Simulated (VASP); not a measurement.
Input of a VASP 6.6.1 run:

File INCAR:

```
PREC = Accurate
ENCUT = 600
EDIFF = 1E-6
ISMEAR = 0
SIGMA = 0.05
LREAL = False
LASPH = True
NELM = 120
ALGO = Normal
ISIF = 2
LWAVE = False
LCHARG = False
GGA = PS
NBANDS = 11
GGA_COMPAT = False
```

File KPOINTS:

```
Automatic mesh
0
Gamma
  12 12 12
```

File POSCAR:

```
MgO
1.0
    0.0000000000      2.1071057205      2.1597833635
    2.1071057205      0.0000000000      2.1597833635
    2.1071057205      2.1071057205      0.0000000000
Mg O
1 1
Direct
    0.0000000000      0.0000000000      0.0000000000
    0.5000000000      0.5000000000      0.5000000000
```

Potentials or basis: VASP PAW PBE potentials, release 64 (Mg, O).

The run is started by

```sh
$ cat potpaw_PBE.64/Mg/POTCAR potpaw_PBE.64/O/POTCAR > POTCAR
$ mpirun -np 1 vasp_std > vasp.out
```

Task: Predict the pressure.

Result: -4.3 GPa.

Task: What does it give for the band gap on the k mesh?

Result: 4.35 eV.

Stress tensor (GPa, compression positive):
```
-2.88  0.00  0.00
 0.00 -2.88  0.00
 0.00  0.00 -7.02
```

Caveat: the cell stands under tension; the PAW data sets were made with another functional, which shifts forces and pressure a little. PBEsol gaps usually lie below the measured ones, often by a third to a half.

The PBEsol single point behind this (2 atoms in its input) took 23 s of wall time on one MPI rank of Intel Xeon Platinum 8259CL (Skylake/Cascade Lake). The host was shared, so the time is rough.
